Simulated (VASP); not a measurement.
# B18SN17 (a cell with a defect) in VASP: further runs

The runs below take B18SN17 (a cell with a defect) through single point, with PBE, LDA.

Everything below comes from runs of VASP 6.6.1. Logs are shortened: lines on timing, memory, paths and dates and some standing lists are left out, and cuts for length are marked.

## 1. The cell of the first run

The cell holds a defect, 36 atoms: a = 7.465 Å, b = 7.465 Å, c = 6.495 Å, α = 90.00°, β = 90.00°, γ = 120.00°.

## 2. Single point, PBE

INCAR

```
ALGO = Normal
EDIFF = 1E-6
ENCUT = 520
GGA = PE
GGA_COMPAT = F
ISIF = 2
ISMEAR = 0
LASPH = T
LCHARG = F
LREAL = Auto
LWAVE = F
NBANDS = 96
NELECT = 144.0
NELM = 120
PREC = Accurate
SIGMA = 0.01
```

KPOINTS

```
Automatic mesh
0
Gamma
  1 1 1
  0.25 0.25 0.25
```

POSCAR

```
B18SN17
1.0
    7.4650312844      0.0000000000      0.0000000000
   -3.7325156422      6.4649067324      0.0000000000
    0.0000000000      0.0000000000      6.4954828762
B N S
18 17 1
Direct
    0.1123697482      0.2211454470      0.2328106332
    0.2192471460      0.1100466915      0.7604715804
    0.1148889815      0.5564788419      0.2141832491
    0.2193620448      0.4437850185      0.7593139775
    0.1147861727      0.8882250386      0.2191064652
    0.2194184334      0.7770468592      0.7504647014
    0.4358556401      0.1990094820      0.2531234205
    0.5527014894      0.1102421801      0.7589986942
    0.4362145169      0.5669257028      0.2533342072
    0.5527434538      0.4437266061      0.7824522289
    0.4463251077      0.8879317761      0.2140566453
    0.5526746070      0.7771859597      0.7592293172
    0.7815487170      0.2213470863      0.2295079471
    0.8860970974      0.1104521079      0.7477936333
    0.8039587642      0.5670207516      0.2505960337
    0.8863835799      0.4438186944      0.7598968660
    0.7816817495      0.8904663508      0.2310192042
    0.8864566724      0.7772598329      0.7609210171
    0.1089712763      0.2211692978      0.7532504276
    0.2214573216      0.1081878261      0.2293976508
    0.1087434811      0.5544285788      0.7503767727
    0.2219319503      0.4441189097      0.2267610025
    0.1086484730      0.8877023898      0.7516095995
    0.2250299499      0.7778130229      0.2156662881
    0.4417272239      0.2206040990      0.7764272414
    0.5587548467      0.1087552819      0.2251401455
    0.4418338437      0.5547263221      0.7760352728
    0.4420707329      0.8878730110      0.7502667314
    0.5587932026      0.7808203586      0.2231684672
    0.7752459690      0.2213893621      0.7507908706
    0.8913669115      0.1115208132      0.2331282951
    0.7759500693      0.5547409744      0.7781886641
    0.8940575812      0.4440155929      0.2222491768
    0.7752540054      0.8875563460      0.7525203429
    0.8947117742      0.7815261352      0.2281685778
    0.5595447082      0.4448241178      0.3816721076
```

Potentials or basis: VASP PAW PBE potentials, release 64 (B, N, S).

Launch:

```console
> cat potpaw_PBE.64/B/POTCAR potpaw_PBE.64/N/POTCAR potpaw_PBE.64/S/POTCAR > POTCAR
> mpirun -np 1 vasp_std > vasp.out
```

OUTCAR:

```text
EDIFF = 1E-6
   ENCUT = 520
   GGA = PE
   ISIF = 2
   ISMEAR = 0
   LASPH = T
   LREAL = Auto
   NELECT = 144.0
   NELM = 120
   PREC = Accurate

 ion  position               nearest neighbor table
   1  0.112  0.221  0.233-  31 1.43  20 1.44  22 1.44
   2  0.219  0.110  0.760-  19 1.43  23 1.44  25 1.44
   3  0.115  0.556  0.214-  22 1.42  33 1.43  24 1.43
   4  0.219  0.444  0.759-  21 1.43  19 1.44  27 1.44
   5  0.115  0.888  0.219-  20 1.42  35 1.42  24 1.43
   6  0.219  0.777  0.750-  23 1.43  21 1.44  28 1.44
[... 28 lines left out ...]
  35  0.895  0.782  0.228-  15 1.40   5 1.42  17 1.44
  36  0.560  0.445  0.382-   9 1.79  15 1.79   7 1.80

  LATTYP: Found a hexagonal cell.
 ALAT       =     7.4650312844
 C/A-ratio  =     0.8701213202

  Lattice vectors:

 A1 = (   7.4650312844,   0.0000000000,   0.0000000000)
 A2 = (  -3.7325156422,   6.4649067324,   0.0000000000)
 A3 = (   0.0000000000,   0.0000000000,   6.4954828762)

Analysis of symmetry for initial positions (statically):
=====================================================================
 Subroutine PRICEL returns:
 Original cell was already a primitive cell.

 Routine SETGRP: Setting up the symmetry group for a
 hexagonal supercell.

 Subroutine GETGRP returns: Found  1 space group operations
 (whereof  1 operations were pure point group operations)
 out of a pool of 24 trial point group operations.

The static configuration has the point symmetry C_1 .

Analysis of symmetry for dynamics (positions and initial velocities):
=====================================================================
 Subroutine PRICEL returns:
 Original cell was already a primitive cell.

 Routine SETGRP: Setting up the symmetry group for a
 hexagonal supercell.

 Subroutine GETGRP returns: Found  1 space group operations
 (whereof  1 operations were pure point group operations)
 out of a pool of 24 trial point group operations.

The dynamic configuration has the point symmetry C_1 .

 Subroutine INISYM returns: Found  1 space group operations
 (whereof  1 operations are pure point group operations),
 and found     1 'primitive' translations

----------------------------------------------------------------------------------------

[... 142 lines left out ...]
   LREAL  =      T    real-space projection
   EDIFFG = 0.1E-04   stopping-criterion for IOM
   NSW    =      0    number of steps for IOM
   IBRION =     -1    ionic relax: 0-MD 1-quasi-New 2-CG
   NFREE  =      0    steps in history (QN), initial steepest desc. (CG)
   ISIF   =      2    stress and relaxation
   ISYM   =      2    0-nonsym 1-usesym 2-fastsym
   POTIM  = 0.5000    time-step for ionic-motion
   TEBEG  =    0.0;   TEEND  =   0.0 temperature during run
   PSTRESS=    0.0 pullay stress
   NELECT =     144.0000    total number of electrons
   NUPDOWN=      -1.0000    fix difference up-down
   EMIN   =  10.00;   EMAX   =-10.00  energy-range for DOS
   EFERMI =   0.00;   METHOD = LEGACY
   ISMEAR =     0;   SIGMA  =   0.01  broadening in eV -4-tet -1-fermi 0-gaus
   EFERMI_NEDOS =   21; number of points for ismear=-14 and -15
   IALGO  =     38    algorithm
   IMIX   =      4    mixing-type and parameters
     AMIX     =   0.40;   BMIX     =  1.00
     AMIX_MAG =   1.60;   BMIX_MAG =  1.00
  volume/ion in A,a.u.               =       8.71        58.76
  Fermi-wavevector in a.u.,A,eV,Ry     =   1.263166  2.387038 21.709310  1.595589
  Thomas-Fermi vector in A             =   2.396537
   LORBIT       =      0    0 simple, 1 ext, 2 COOP (PROOUT), +10 PAW based schemes
   GGA     = PE    functional components
   LHFCALC =     F    Hartree Fock is set to
   AEXX    =    0.0000 exact exchange contribution
   IVDW    =     0    specifies the selected vdW correction
   LEPSILON=     F    determine dielectric tensor
   LRPA    =     F    only Hartree local field effects (RPA)
 non-spin polarized calculation
 Gauss-broadening in eV      SIGMA  =   0.01
  energy-cutoff  :      520.00
  volume of cell :      313.48
 maximum number of plane-waves:      8452
   NGX = 27   NGY = 27   NGZ = 25

 number of electron     144.0000001 magnetization

 Free energy of the ion-electron system (eV)
  ---------------------------------------------------
  ext. energy  EPLUGINS =         0.00000000
  ---------------------------------------------------
  free energy    TOTEN  =      -312.65548928 eV

  energy without entropy =     -312.65548928  energy(sigma->0) =     -312.65548928

 E-fermi :   2.8660     XC(G=0): -10.3364

 val. band max:        2.8134369969   @ k =  -0.2500  -0.2500   0.2500
 cond. band min:       6.4587140174   @ k =  -0.2500   0.5000   0.2500
 fundamental gap:      3.6452770205
 Fermi energy:         2.8660274966

 k-point     1 :       0.2500    0.2500    0.2500
  band No.  band energies     occupation
      1     -14.9046      2.00000
      2     -14.4462      2.00000
      3     -14.2965      2.00000
      4     -14.0396      2.00000
      5     -13.5467      2.00000
      6     -13.5104      2.00000
[... 511 lines left out ...]
     83       9.7380      0.00000
     84       9.7978      0.00000
 [bands above 84 left out]

------------------------ aborting loop because EDIFF is reached ----------------------------------------

  FORCE on cell =-STRESS in cart. coord.  units (eV):
  Direction    XX          YY          ZZ          XY          YZ          ZX
  --------------------------------------------------------------------------------------
  -------------------------------------------------------------------------------------
  Total       27.1858490     26.2039950      3.7903546     -0.6172889     -0.0198722     -0.0763952
  in kB      138.9466707    133.9284221     19.3724741     -3.1549588     -0.1015665     -0.3904555
  external PRESSURE =      97.4158556 kB  Pullay stress =       0.0000000 kB

 VOLUME and BASIS-vectors are now :
 -----------------------------------------------------------------------------
  energy-cutoff  :      520.00
  volume of cell :      313.48
      direct lattice vectors                 reciprocal lattice vectors
     7.465031284  0.000000000  0.000000000     0.133957911  0.077340636  0.000000000
    -3.732515642  6.464906732  0.000000000     0.000000000  0.154681273  0.000000000
     0.000000000  0.000000000  6.495482876     0.000000000  0.000000000  0.153953142

 POSITION                                       TOTAL-FORCE (eV/Angst)
 -----------------------------------------------------------------------------------
      0.01341      1.42968      1.51222        -0.164610      0.096780     -0.003745
      1.22594      0.71144      4.93963         0.174611     -0.112687     -0.018183
     -1.21942      3.59758      1.39122        -0.218976      0.058685      0.033341
     -0.01889      2.86903      4.93211         0.176127     -0.109177      0.020898
     -2.45843      5.74229      1.42320        -0.096015      0.045422     -0.089037
     -1.26237      5.02354      4.87463         0.198309     -0.105239      0.020049
[... 28 lines left out ...]
      3.76199      5.05249      1.48207         0.088705     -0.091149     -0.049148
      2.51671      2.87575      2.47914         0.013175     -0.024722     -0.049216
 -----------------------------------------------------------------------------------
    total drift:                               -0.007597      0.002129      0.003951

  FREE ENERGIE OF THE ION-ELECTRON SYSTEM (eV)
  ---------------------------------------------------
  free  energy   TOTEN  =      -312.6554892827 eV

  energy  without entropy=     -312.6554892827  energy(sigma->0) =     -312.65548928
```

OSZICAR:

```text
N       E                     dE             d eps       ncg     rms          rms(c)
DAV:   1     0.729210648143E+03    0.72921E+03   -0.74215E+04  1160   0.141E+03
DAV:   2    -0.279689969726E+03   -0.10089E+04   -0.95546E+03  1424   0.328E+02
DAV:   3    -0.343369254403E+03   -0.63679E+02   -0.63108E+02  1384   0.849E+01
DAV:   4    -0.344539151410E+03   -0.11699E+01   -0.11669E+01  1392   0.122E+01
DAV:   5    -0.344566044432E+03   -0.26893E-01   -0.26877E-01  1360   0.177E+00    0.362E+01
DAV:   6    -0.315941302359E+03    0.28625E+02   -0.77957E+01  1296   0.274E+01    0.176E+01
DAV:   7    -0.313332440542E+03    0.26089E+01   -0.63141E+00  1320   0.814E+00    0.106E+01
DAV:   8    -0.312637872535E+03    0.69457E+00   -0.16522E+00  1272   0.416E+00    0.152E+00
DAV:   9    -0.312649876844E+03   -0.12004E-01   -0.10112E-01  1376   0.120E+00    0.756E-01
DAV:  10    -0.312653399931E+03   -0.35231E-02   -0.12247E-02  1312   0.365E-01    0.350E-01
DAV:  11    -0.312654990822E+03   -0.15909E-02   -0.25012E-03  1320   0.207E-01    0.877E-02
DAV:  12    -0.312655413529E+03   -0.42271E-03   -0.58796E-04  1336   0.915E-02    0.474E-02
DAV:  13    -0.312655476505E+03   -0.62976E-04   -0.10231E-04  1280   0.381E-02    0.145E-02
DAV:  14    -0.312655488422E+03   -0.11917E-04   -0.20530E-05  1312   0.175E-02    0.131E-02
DAV:  15    -0.312655489283E+03   -0.86091E-06   -0.26404E-06  1176   0.577E-03
   1 F= -.31265549E+03 E0= -.31265549E+03  d E =-.143161E-14
```

stdout:

```text
POSCAR found type information on POSCAR B N S
 POSCAR found :  3 types and      36 ions
 scaLAPACK will be used
 LDA part: xc-table for (Slater+PW92), standard interpolation
 POSCAR, INCAR and KPOINTS ok, starting setup
 FFT: planning ... GRIDC
 FFT: planning ... GRID_SOFT
 FFT: planning ... GRID
 WAVECAR not read
 entering main loop
 the old and the new charge density differ
 old charge density:   145.00000 new  144.00000
    0.362E+01
```

Run time: 2.9 min. Hardware: 1 thread of Intel Xeon 8481C, shared host; peak memory 0.45 GiB.

Results:

```
Free energy   : -312.6555 eV
Largest force : 0.308 eV/Å
```

Forces on the atoms (eV/Å):
```
B   -0.165  0.097 -0.004
B    0.175 -0.113 -0.018
B   -0.219  0.059  0.033
B    0.176 -0.109  0.021
B   -0.096  0.045 -0.089
B    0.198 -0.105  0.020
B   -0.103  0.108  0.057
B    0.179 -0.120 -0.009
B   -0.072  0.050 -0.090
B    0.182 -0.103  0.016
B   -0.164  0.178  0.040
B    0.179 -0.092  0.019
B   -0.194  0.099 -0.004
B    0.206 -0.114  0.009
B   -0.154  0.030  0.060
B    0.186 -0.082 -0.022
B   -0.162  0.114  0.005
B    0.156 -0.109 -0.012
N   -0.204  0.120 -0.021
N    0.121  0.008 -0.017
N   -0.190  0.105  0.004
N    0.182 -0.114  0.019
N   -0.170  0.123  0.008
N    0.116 -0.068  0.001
N   -0.160  0.111  0.026
N    0.135 -0.188 -0.054
N   -0.190  0.100 -0.025
N   -0.178  0.095 -0.010
N    0.189 -0.117  0.081
N   -0.187  0.097  0.034
N    0.260 -0.164 -0.003
N   -0.176  0.103  0.018
N    0.210 -0.029  0.012
N   -0.170  0.099 -0.006
N    0.089 -0.091 -0.049
S    0.013 -0.025 -0.049
```

Caveat: the cell carries a net charge on a neutralising background, which shifts energy and pressure; the cell is charged against a uniform background, so pressure and absolute levels hang on convention.

## 3. Single point, LDA

INCAR

```
  ALGO = Normal
  EDIFF = 1E-6
  ENCUT = 520
  GGA_COMPAT = False
  ISIF = 2
  ISMEAR = -1
  LASPH = True
  LCHARG = False
  LREAL = Auto
  LWAVE = False
  NBANDS = 96
  NELECT = 146.0
  NELM = 120
  PREC = Accurate
  SIGMA = 0.01
```

KPOINTS is that of step 2.

POSCAR

```
B18SN17
1.0
    7.4650312844      0.0000000000      0.0000000000
   -3.7325156422      6.4649067324      0.0000000000
    0.0000000000      0.0000000000      6.4954828762
B N S
18 17 1
Direct
    0.1695792365      0.1703292937      0.2844293777
    0.1635370756      0.1634283129      0.7290127367
    0.1721635708      0.5043040530      0.2858696229
    0.1629205240      0.4961152040      0.7450271034
    0.1717542104      0.8389489086      0.2827177265
    0.1633835512      0.8306499762      0.7379015269
    0.5046993929      0.1729700525      0.2756045469
    0.4970801228      0.1638647155      0.7105962443
    0.5036204526      0.5048772917      0.2705442453
    0.4964620655      0.4962467262      0.7160123601
    0.5062095374      0.8390110777      0.2861416836
    0.4971252992      0.8303761987      0.7436603349
    0.8381840189      0.1701904630      0.2821651017
    0.8299281219      0.1634850863      0.7346312258
    0.8422887945      0.5065678999      0.2615587962
    0.8297618923      0.4964849479      0.7166360286
    0.8384141282      0.8389188385      0.2846689863
    0.8297188541      0.8298944503      0.7262664753
    0.0522684700      0.2743783894      0.7449922953
    0.2806840086      0.0604221512      0.2830624540
    0.0519702217      0.6073147266      0.7413636152
    0.2817794958      0.3927345855      0.2877755135
    0.0525709360      0.9407816978      0.7350068880
    0.2829407690      0.7272092210      0.2787177827
    0.3842308152      0.2731740352      0.7129908114
    0.6162149852      0.0614187368      0.2858167343
    0.3858844584      0.6066119946      0.7440260917
    0.3862342906      0.9414586106      0.7374964011
    0.6173753333      0.7287325328      0.2866696392
    0.7207856609      0.2734527409      0.7161957303
    0.9485894097      0.0602090936      0.2802064235
    0.7198145361      0.6085967300      0.7104322573
    0.9495013914      0.3927859802      0.2812610883
    0.7183246840      0.9401609592      0.7442098284
    0.9501041899      0.7279701966      0.2802361432
    0.6146193419      0.3938729877      0.0900317412
```

Potentials or basis: VASP PAW LDA potentials, release 64 (B, N, S).

Launch:

```console
> cat potpaw_LDA.64/B/POTCAR potpaw_LDA.64/N/POTCAR potpaw_LDA.64/S/POTCAR > POTCAR
> mpirun -np 1 vasp_std > vasp.out
```

It took 5.2 min on 1 thread of Intel Xeon 8481C, shared host; peak memory 0.37 GiB.

Results (log left out):

| Item | Value |
| --- | --- |
| Free energy | -331.8113 eV |
| Largest force | 0.398 eV/Å |

Forces in eV/Å, atoms in the order of the input:
```
B   -0.143  0.040  0.024
B    0.084 -0.002 -0.022
B   -0.218 -0.024  0.000
B    0.132 -0.143 -0.034
B   -0.022  0.053  0.053
B    0.074 -0.106  0.040
B   -0.115 -0.133 -0.218
B    0.229 -0.104  0.078
B   -0.069  0.257 -0.007
B    0.182 -0.075 -0.019
B   -0.154  0.189  0.051
B    0.126 -0.185 -0.061
B   -0.131  0.086  0.087
B    0.177 -0.194 -0.096
B    0.124  0.095  0.024
B    0.195 -0.081 -0.044
B    0.140  0.154 -0.100
B    0.144 -0.145  0.071
N    0.027  0.115 -0.123
N    0.242  0.032  0.113
N   -0.165  0.119 -0.076
N    0.052 -0.057 -0.071
N   -0.081 -0.024 -0.005
N    0.090 -0.021  0.064
N   -0.181  0.140  0.099
N    0.218 -0.144  0.008
N   -0.111  0.196 -0.104
N   -0.149  0.123 -0.080
N   -0.039 -0.394  0.002
N   -0.376  0.126 -0.026
N    0.086 -0.091  0.074
N   -0.178  0.188  0.024
N    0.104  0.034  0.022
N   -0.058  0.157 -0.155
N   -0.149 -0.018  0.089
S   -0.087 -0.160  0.319
```

Levels at points of the mesh, in eV from the Fermi level:
| k point | band 69 | band 70 | band 71 | band 72 | band 73 | band 74 | band 75 | band 76 | band 77 | band 78 |
| --- | --- | --- | --- | --- | --- | --- | --- | --- | --- | --- |
| (0.25, 0.25, 0.25) | -3.97 | -3.90 | -3.59 | -3.54 | -0.31 | 0.81 | 1.16 | 1.42 | 1.74 | 2.16 |

Caveat: the cell carries a net charge on a neutralising background, which shifts energy and pressure; the cell is charged against a uniform background, so pressure and absolute levels hang on convention.

[end of part 1 of 2]
